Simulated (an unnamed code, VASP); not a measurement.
**SbPt: VASP beside the unnamed code**

```
Pt Sb
1.0
     0.00000    2.77466    2.77466
     2.77466    0.00000    2.77466
     2.77466    2.77466    0.00000
Pt Sb
1 1
Direct
  0.50000 0.50000 0.50000
  0.00000 0.00000 0.00000
```

Alike in both runs: task single point; functional PBEsol; k mesh 12 × 12 × 12; occupations gaussian, width 0.05 eV; no spin polarisation.

|  | VASP | unnamed code |
| --- | --- | --- |
| version | VASP 6.6.1 | unnamed code |
| potentials or method | VASP PAW PBE potentials, release 64 (Pt, Sb) | scalar-relativistic, plane waves, PAW |
| plane-wave cutoff (eV) | 500 | 420 |
| valence electrons in the cell | 15 | 33 |

|  | VASP | unnamed code | unnamed code less VASP |
| --- | --- | --- | --- |
| gap on the k mesh at the Fermi level (eV) | none | none | - |
| pressure (GPa) | -5.5 | -5.3 | +0.20 |

VASP's potentials were made for PBE, not for PBEsol. A gap of «none» marks a metal or a gap that the smearing closes. With one functional, cell and mesh, what is left measures potentials, basis and numerics. VASP's potentials hold 15 valence electrons a cell and the unnamed code's 33, so a difference there can come from the potentials and not from the codes.

Spin-orbit coupling is off throughout.

Run times:

|  | VASP | unnamed code |
| --- | --- | --- |
| wall time | not given | 1.9 s |
| run on | 1 core | 2 threads |
| processor | Intel Xeon 8259CL | Arm Neoverse V2 |
| launch command | `mpirun -np 1 vasp_std > vasp.out` | `dft run input.yaml --threads 2 --pin off --max-ram 2662MiB --backend cpu --events-out ev --progress --plain --runs-dir out` |

Each run was timed once on a shared host, so it is rough. A time includes anything else that the run computed. The unnamed code was a development build.
